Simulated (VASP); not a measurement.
# VSi (zincblende type) (F-43m) in VASP: a series of runs

The runs below take VSi (zincblende type) through relaxation of cell and atoms, with LDA.

All numbers are computed with VASP 6.6.1; they aren't measurements. Logs are shortened: lines on timing, memory, paths and dates and some standing lists are left out, and cuts for length are marked.

## Step 1: The cell of the first run

Symmetry: F-43m, No. 216, cubic system. Conventional cell: a = 4.714 Å, b = 4.714 Å, c = 4.714 Å, α = 90.00°, β = 90.00°, γ = 90.00°. Within 2.7 Å of V (site symmetry -43m) lie 4 Si at 2.04 Å. Si (site symmetry -43m) has 4 V at 2.04 Å within 2.7 Å.

## Step 2: Relaxation of cell and atoms, LDA, target pressure 39 GPa, at which the enthalpy is minimised

File INCAR:

```
SYSTEM = VSi
PREC = Accurate
ENCUT = 600
EDIFF = 1E-7
ISMEAR = -1
SIGMA = 0.1
LREAL = .False.
LASPH = .True.
NELM = 100
ALGO = Normal
ISIF = 3
LWAVE = .False.
LCHARG = .False.
GGA = CA
IBRION = 2
NSW = 60
EDIFFG = -0.005
PSTRESS = 390.0
```

File KPOINTS:

```
Automatic mesh
0
Gamma
  13 13 13
  0 0 0
```

File POSCAR:

```
VSi
1.0
    0.0000000000      2.3568977897      2.3568977897
    2.3568977897      0.0000000000      2.3568977897
    2.3568977897      2.3568977897      0.0000000000
V Si
1 1
Direct
    0.0000000000      0.0000000000      0.0000000000
    0.2500000000      0.2500000000      0.2500000000
```

Potentials or basis: VASP PAW LDA potentials, release 64 (V_sv, Si).

Run with:

```console
> cat potpaw_LDA.64/V_sv/POTCAR potpaw_LDA.64/Si/POTCAR > POTCAR
> mpirun -np 1 vasp_std > vasp.out
```

OUTCAR:

```text
SYSTEM = VSi
   PREC = Accurate
   ENCUT = 600
   EDIFF = 1E-7
   ISMEAR = -1
   LREAL = .False.
   LASPH = .True.
   NELM = 100
   ISIF = 3
   GGA = CA
   IBRION = 2
   NSW = 60
   EDIFFG = -0.005
   PSTRESS = 390.0

 ion  position               nearest neighbor table
   1  0.000  0.000  0.000-   2 2.04   2 2.04   2 2.04   2 2.04
   2  0.250  0.250  0.250-   1 2.04   1 2.04   1 2.04   1 2.04

  LATTYP: Found a face centered cubic cell.
 ALAT       =     4.7137955794

  Lattice vectors:

 A1 = (   0.0000000000,   2.3568977897,   2.3568977897)
 A2 = (   2.3568977897,   0.0000000000,   2.3568977897)
 A3 = (   2.3568977897,   2.3568977897,   0.0000000000)

Analysis of symmetry for initial positions (statically):
=====================================================================
 Subroutine PRICEL returns:
 Original cell was already a primitive cell.

 Routine SETGRP: Setting up the symmetry group for a
 face centered cubic supercell.

 Subroutine GETGRP returns: Found 24 space group operations
 (whereof 24 operations were pure point group operations)
 out of a pool of 48 trial point group operations.

The static configuration has the point symmetry T_d .

Analysis of symmetry for dynamics (positions and initial velocities):
=====================================================================
 Subroutine PRICEL returns:
 Original cell was already a primitive cell.

 Routine SETGRP: Setting up the symmetry group for a
 face centered cubic supercell.

 Subroutine GETGRP returns: Found 24 space group operations
 (whereof 24 operations were pure point group operations)
 out of a pool of 48 trial point group operations.

The dynamic configuration has the point symmetry T_d .

 Subroutine INISYM returns: Found 24 space group operations
 (whereof 24 operations are pure point group operations),
 and found     1 'primitive' translations

----------------------------------------------------------------------------------------

                                     Primitive cell

  volume of cell :      26.1850

  direct lattice vectors                    reciprocal lattice vectors
     0.000000000  2.356897790  2.356897790    -0.212143268  0.212143268  0.212143268
     2.356897790  0.000000000  2.356897790     0.212143268 -0.212143268  0.212143268
     2.356897790  2.356897790  0.000000000     0.212143268  0.212143268 -0.212143268

  length of vectors
     3.333156819  3.333156819  3.333156819     0.367442919  0.367442919  0.367442919

  position of ions in fractional coordinates (direct lattice)
     0.000000000  0.000000000  0.000000000
     0.250000000  0.250000000  0.250000000

  ion indices of the primitive-cell ions
   primitive index   ion index
                 1           1
                 2           2

----------------------------------------------------------------------------------------

 KPOINTS: Automatic mesh

Automatic generation of k-mesh.
 Grid dimensions read from file:
 generate k-points for:   13   13   13

 Generating k-lattice:

  Cartesian coordinates                     Fractional coordinates (reciprocal lattice)
    -0.016318713  0.016318713  0.016318713     0.076923077  0.000000000  0.000000000
     0.016318713 -0.016318713  0.016318713     0.000000000  0.076923077  0.000000000
     0.016318713  0.016318713 -0.016318713     0.000000000  0.000000000  0.076923077

  Length of vectors
     0.028264840  0.028264840  0.028264840

  Shift w.r.t. Gamma in fractional coordinates (k-lattice)
     0.000000000  0.000000000  0.000000000

 Subroutine IBZKPT returns following result:
 ===========================================

 Found     84 irreducible k-points:

 Following reciprocal coordinates:
            Coordinates               Weight
  0.000000  0.000000  0.000000      1.000000
  0.076923  0.000000  0.000000      8.000000
  0.153846  0.000000  0.000000      8.000000
  0.230769  0.000000  0.000000      8.000000
  0.307692  0.000000  0.000000      8.000000
  0.384615  0.000000  0.000000      8.000000
[... 16 lines left out ...]
  0.384615  0.153846  0.000000     24.000000
  0.461538  0.153846  0.000000     24.000000
 [... further k-points ...]
   k-points           NKPTS =     84   k-points in BZ     NKDIM =     84   number of bands    NBANDS=     12
   number of dos      NEDOS =    301   number of ions     NIONS =      2
   total plane-waves  NPLWV =  21952
   dimension x,y,z NGX =    28 NGY =   28 NGZ =   28
   dimension x,y,z NGXF=    56 NGYF=   56 NGZF=   56
   ions per type =               1   1
   NGX,Y,Z   is equivalent  to a cutoff of  13.97, 13.97, 13.97 a.u.
   NGXF,Y,Z  is equivalent  to a cutoff of  27.93, 27.93, 27.93 a.u.
 SYSTEM =  VSi
   PREC   = accura    normal or accurate (medium, high low for compatibility)
   ISTART =      0    job   : 0-new  1-cont  2-samecut
   ICHARG =      2    charge: 1-file 2-atom 10-const
   ISPIN  =      1    spin polarized calculation?
   LNONCOLLINEAR =      F non collinear calculations
   LSORBIT =      F    spin-orbit coupling
   LASPH  =      T    aspherical Exc in radial PAW
   ENCUT  =  600.0 eV  44.10 Ry    6.64 a.u.   6.66  6.66  6.66*2*pi/ulx,y,z
   NELM   =    100;   NELMIN=  2; NELMDL= -5     # of ELM steps
   EDIFF  = 0.1E-06   stopping-criterion for ELM
   LREAL  =      F    real-space projection
   EDIFFG = -.5E-02   stopping-criterion for IOM
   NSW    =     60    number of steps for IOM
   IBRION =      2    ionic relax: 0-MD 1-quasi-New 2-CG
   NFREE  =      1    steps in history (QN), initial steepest desc. (CG)
   ISIF   =      3    stress and relaxation
   ISYM   =      2    0-nonsym 1-usesym 2-fastsym
   POTIM  = 0.5000    time-step for ionic-motion
   TEBEG  =    0.0;   TEEND  =   0.0 temperature during run
   PSTRESS=  390.0 pullay stress
   NELECT =      17.0000    total number of electrons
   NUPDOWN=      -1.0000    fix difference up-down
   EMIN   =  10.00;   EMAX   =-10.00  energy-range for DOS
   EFERMI =   0.00;   METHOD = LEGACY
   ISMEAR =    -1;   SIGMA  =   0.10  broadening in eV -4-tet -1-fermi 0-gaus
   EFERMI_NEDOS =   21; number of points for ismear=-14 and -15
   IALGO  =     38    algorithm
   IMIX   =      4    mixing-type and parameters
     AMIX     =   0.40;   BMIX     =  1.00
     AMIX_MAG =   1.60;   BMIX_MAG =  1.00
  volume/ion in A,a.u.               =      13.09        88.35
  Fermi-wavevector in a.u.,A,eV,Ry     =   1.417557  2.678793 27.340452  2.009467
  Thomas-Fermi vector in A             =   2.538774
   LORBIT       =      0    0 simple, 1 ext, 2 COOP (PROOUT), +10 PAW based schemes
   GGA     = CA    functional components
   LHFCALC =     F    Hartree Fock is set to
   AEXX    =    0.0000 exact exchange contribution
   IVDW    =     0    specifies the selected vdW correction
   LEPSILON=     F    determine dielectric tensor
   LRPA    =     F    only Hartree local field effects (RPA)
 conjugate gradient relaxation of ions
 non-spin polarized calculation
  energy-cutoff  :      600.00
  volume of cell :       26.18
 maximum number of plane-waves:       895
   NGX = 13   NGY = 13   NGZ = 13

--------------------------------------- Ionic step        1  -------------------------------------------

 number of electron      17.0000000 magnetization

 Free energy of the ion-electron system (eV)
  ---------------------------------------------------
  ext. energy  EPLUGINS =         0.00000000
  ---------------------------------------------------
  free energy    TOTEN  =       -11.43622516 eV

  energy without entropy =      -11.35694234  energy(sigma->0) =      -11.39658375

------------------------ aborting loop because EDIFF is reached ----------------------------------------

  FORCE on cell =-STRESS in cart. coord.  units (eV):
  Direction    XX          YY          ZZ          XY          YZ          ZX
  --------------------------------------------------------------------------------------
  -------------------------------------------------------------------------------------
  Total       11.8921117     11.8921117     11.8921117      0.0000000     -0.0000000      0.0000000
  in kB      727.6412656    727.6412656    727.6412656      0.0000000     -0.0000000      0.0000000
  external PRESSURE =     337.6412656 kB  Pullay stress =     390.0000000 kB
[... 93 lines left out ...]
  FREE ENERGIE OF THE ION-ELECTRON SYSTEM (eV)
  ---------------------------------------------------
  free  energy   TOTEN  =       -12.8231537161 eV

  energy  without entropy=      -12.7435952763  energy(sigma->0) =      -12.78337450

  enthalpy is  TOTEN    =        -5.4378403363 eV   P V=        7.3853133798

[... ionic steps 4 to 14 ...]

--------------------------------------- Ionic step       15  -------------------------------------------

 number of electron      16.9999997 magnetization

------------------------ aborting loop because EDIFF is reached ----------------------------------------

  FORCE on cell =-STRESS in cart. coord.  units (eV):
  Direction    XX          YY          ZZ          XY          YZ          ZX
  --------------------------------------------------------------------------------------
  -------------------------------------------------------------------------------------
  Total        7.3496543      7.3496543      7.3496543      0.0000000      0.0000000      0.0000000
  in kB      392.0557757    392.0557757    392.0557757      0.0000000      0.0000000      0.0000000
  external PRESSURE =       2.0557757 kB  Pullay stress =     390.0000000 kB
[... 61 lines left out ...]
  enthalpy is  TOTEN    =        -5.4394566433 eV   P V=        7.3190326037

--------------------------------------- Ionic step       17  -------------------------------------------

 number of electron      16.9999997 magnetization

 Free energy of the ion-electron system (eV)
  ---------------------------------------------------
  ext. energy  EPLUGINS =         0.00000000
  ---------------------------------------------------
  free energy    TOTEN  =       -12.75682133 eV

  energy without entropy =      -12.67698586  energy(sigma->0) =      -12.71690359

 E-fermi :   7.8985     XC(G=0): -11.5470

 val. band max:        7.8956970529   @ k =  -0.4615   0.3077   0.1538
 cond. band min:       7.9239694050   @ k =   0.3846   0.1538   0.0769
 fundamental gap:      0.0282723521
 Fermi energy:         7.8984721228

 k-point     1 :       0.0000    0.0000    0.0000
  band No.  band energies     occupation
      1     -54.8894      2.00000
      2     -29.2516      2.00000
      3     -29.2516      2.00000
      4     -29.2516      2.00000
      5      -1.9769      2.00000
      6       5.9394      2.00000
      7       5.9394      2.00000
      8       5.9394      2.00000
      9       8.2514      0.05698
     10       8.2514      0.05698
     11      16.2941      0.00000
     12      16.2941      0.00000
[... 331 lines left out ...]
 k-point    24 :       0.4615    0.1538    0.0000
  band No.  band energies     occupation
      1     -54.8813      2.00000
      2     -29.3263      2.00000
      3     -29.2729      2.00000
      4     -29.2680      2.00000
      5       0.6305      2.00000
      6       4.3639      2.00000
      7       6.0493      2.00000
      8       6.4888      2.00000
      9       8.3313      0.02604
     10       8.8105      0.00022
     11       9.5908      0.00000
     12      12.9296      0.00000

 [... further k-points ...]
[... 5 lines left out ...]
  --------------------------------------------------------------------------------------
  -------------------------------------------------------------------------------------
  Total        7.3201092      7.3201092      7.3201092      0.0000000      0.0000000      0.0000000
  in kB      390.1462872    390.1462872    390.1462872      0.0000000      0.0000000      0.0000000
  external PRESSURE =       0.1462872 kB  Pullay stress =     390.0000000 kB
[... 17 lines left out ...]
  FREE ENERGIE OF THE ION-ELECTRON SYSTEM (eV)
  ---------------------------------------------------
  free  energy   TOTEN  =       -12.7568213262 eV

  energy  without entropy=      -12.6769858566  energy(sigma->0) =      -12.71690359

  enthalpy is  TOTEN    =        -5.4394568216 eV   P V=        7.3173645047

 reached required accuracy - stopping structural energy minimisation
```

Wall time 3.7 min (1 thread of Intel Xeon 8481C, shared host); peak memory 0.17 GiB.

Results:

```yaml
Free_energy: -12.7568 eV
Relaxed_volume: 15.03 Å³/atom
Relaxed_cell: a = 3.490 Å, b = 3.490 Å, c = 3.490 Å, α = 60.00°, β = 60.00°, γ = 60.00°
Space_group_after_relaxing_to_0.1_Å: F-43m (No. 216)
Energy_change_on_relaxing_the_run_minimises_the_enthalpy: -660.3 meV/atom
Ionic_steps: 17
Pressure_after_relaxing: 39.0 GPa
Band_gap_on_the_k_mesh: zero (an odd number of electrons rules out a gap without spin polarisation)
```

The path:
```
step  energy change (eV)  largest force (eV/Å)  pressure (GPa)  volume (Å³)
   1              0.0000                0.0000           72.76        26.18
   2             -2.2424                0.0000            3.28        38.09
   3             -1.3869                0.0000           37.09        30.34
   4             -1.3235                0.0000           38.92        30.07
   5             -1.3036                0.0000           39.48        29.99
   6             -1.3043                0.0000           39.48        29.99
   7             -1.3064                0.0000           39.42        30.00
   8             -1.3064                0.0000           39.42        30.00
   9             -1.3065                0.0000           39.39        30.00
  10             -1.3066                0.0000           39.41        30.00
  11             -1.3069                0.0000           39.41        30.00
  12             -1.3074                0.0000           39.40        30.01
  13             -1.3084                0.0000           39.37        30.01
  14             -1.3103                0.0000           39.31        30.02
  15             -1.3143                0.0000           39.21        30.04
  16             -1.3223                0.0000           38.95        30.07
  17             -1.3206                0.0000           39.01        30.06
```

Final structure:
```cif
data_structure
_symmetry_space_group_name_H-M 'P 1'
_symmetry_Int_Tables_number 1
_cell_length_a 3.4901
_cell_length_b 3.4901
_cell_length_c 3.4901
_cell_angle_alpha 60.000
_cell_angle_beta 60.000
_cell_angle_gamma 60.000
_cell_volume 30.06
loop_
_atom_site_label
_atom_site_type_symbol
_atom_site_fract_x
_atom_site_fract_y
_atom_site_fract_z
_atom_site_occupancy
V1 V 0.00000 0.00000 0.00000 1
Si1 Si 0.25000 0.25000 0.25000 1
```

Caveat: the cell is relaxed towards a set pressure, so the run minimises the enthalpy, not the energy; an odd number of electrons without spin polarisation forces a metal; a magnetic or distorted state may lie lower.

## Step 3: Relaxation of cell and atoms, LDA, target pressure 39 GPa, at which the enthalpy is minimised

This run uses another cell than the first one, of 15.00 Å³/atom.

File INCAR:

```
PREC = Accurate
ENCUT = 600
EDIFF = 1E-7
ISMEAR = -1
SIGMA = 0.1
LREAL = F
LASPH = T
NELM = 80
ALGO = Normal
ISIF = 3
LWAVE = F
LCHARG = F
IBRION = 2
NSW = 32
EDIFFG = -0.005
PSTRESS = 390.0
```

File KPOINTS:

```
regular mesh
0
Gamma
  13 13 13
```

File POSCAR:

```
VSi
1.0
    0.0000000000      2.4660457498      2.4660457498
    2.4660457498      0.0000000000      2.4660457498
    2.4660457498      2.4660457498      0.0000000000
V Si
1 1
Direct
    0.0000000000      0.0000000000      0.0000000000
    0.2500000000      0.2500000000      0.2500000000
```

Potentials or basis: VASP PAW LDA potentials, release 64 (V_sv, Si).

Run with:

```console
> cat potpaw_LDA.64/V_sv/POTCAR potpaw_LDA.64/Si/POTCAR > POTCAR
> mpirun -np 1 vasp_std > vasp.out
```

It took 60 s on 1 thread of Intel Xeon 8481C, shared host; peak memory 0.17 GiB.

Results (log left out):

- Free energy: -12.7574 eV
- Relaxed volume: 15.03 Å³/atom
- Relaxed cell: a = 3.490 Å, b = 3.490 Å, c = 3.490 Å, α = 60.00°, β = 60.00°, γ = 60.00°
- Space group after relaxing (to 0.1 Å): F-43m (No. 216)
- Energy change on relaxing (the run minimises the enthalpy): -8.0 meV/atom
- Ionic steps: 3
- Pressure after relaxing: 39.0 GPa
- Band gap on the k mesh: zero (an odd number of electrons rules out a gap without spin polarisation)

Step by step:
```
step  energy change (eV)  largest force (eV/Å)  pressure (GPa)  volume (Å³)
   1              0.0000                0.0000           39.44        29.99
   2             -0.0439                0.0000           38.22        30.18
   3             -0.0160                0.0000           38.99        30.06
```

Final structure:
```
V Si
1.0
     0.00000    2.46784    2.46784
     2.46784    0.00000    2.46784
     2.46784    2.46784    0.00000
V Si
1 1
Direct
  0.00000 0.00000 0.00000
  0.25000 0.25000 0.25000
```

Levels at points of the mesh, in eV from the Fermi level:
| k point | band 6 | band 7 | band 8 | band 9 | band 10 | band 11 | band 12 |
| --- | --- | --- | --- | --- | --- | --- | --- |
| (0.00, 0.00, 0.00) | -1.96 | -1.96 | -1.96 | 0.35 | 0.35 | 8.40 | 8.40 |

Caveat: the cell is relaxed towards a set pressure, so the run minimises the enthalpy, not the energy; an odd number of electrons without spin polarisation forces a metal; a magnetic or distorted state may lie lower.

The gap in the log of VASP goes by the Fermi energy; the results here count the filled bands.